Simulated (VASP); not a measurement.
# C: single point with PBE+D3(BJ)

Crystal: C.

```xyz
2
Lattice="1.2325 0.7116 3.3609 -1.2325 0.7116 3.3609 0.0000 -1.4231 3.3609" Properties=species:S:1:pos:R:3 pbc="T T T"
C     0.0000    0.0450    1.7273
C     0.0000   -0.0450    8.3556
```

This cell differs from its parent crystal: atoms displaced along several vibrational modes.

- Program: VASP 6.6.1
- Task: single point
- Functional: PBE
- Dispersion: D3(BJ)
- Potentials or basis: VASP PAW PBE potentials, release 64 (C)
- Cutoff: 520 eV
- k mesh: 15 × 15 × 15
- Occupations: gaussian, width 0.05 eV
- Spin: no spin polarisation

```
Pressure                   : 3.2 GPa
Largest force              : 4.482 eV/Å
Dispersion energy per atom : -0.156 eV
```

Forces in eV/Å, atoms in the order of the input:
```
C    0.000 -4.227 -1.491
C    0.000  4.227  1.491
```

Stress tensor (GPa, compression positive):
```
13.55  0.00  0.00
 0.00 -2.91 -3.59
 0.00 -3.59 -1.11
```

It took 3.5 min on 1 thread of Intel(R) Xeon(R) Platinum 8259CL CPU @ 2.50GHz (Skylake/Cascade Lake), on a shared host, peak memory 0.28 GiB.

Caveat: the cell differs from its parent crystal (atoms displaced along several vibrational modes); the stress differs along the axes, from -3 to 14 GPa; forces of over 1 eV/Å act on the atoms, so gaps and moduli don't describe the material at rest.
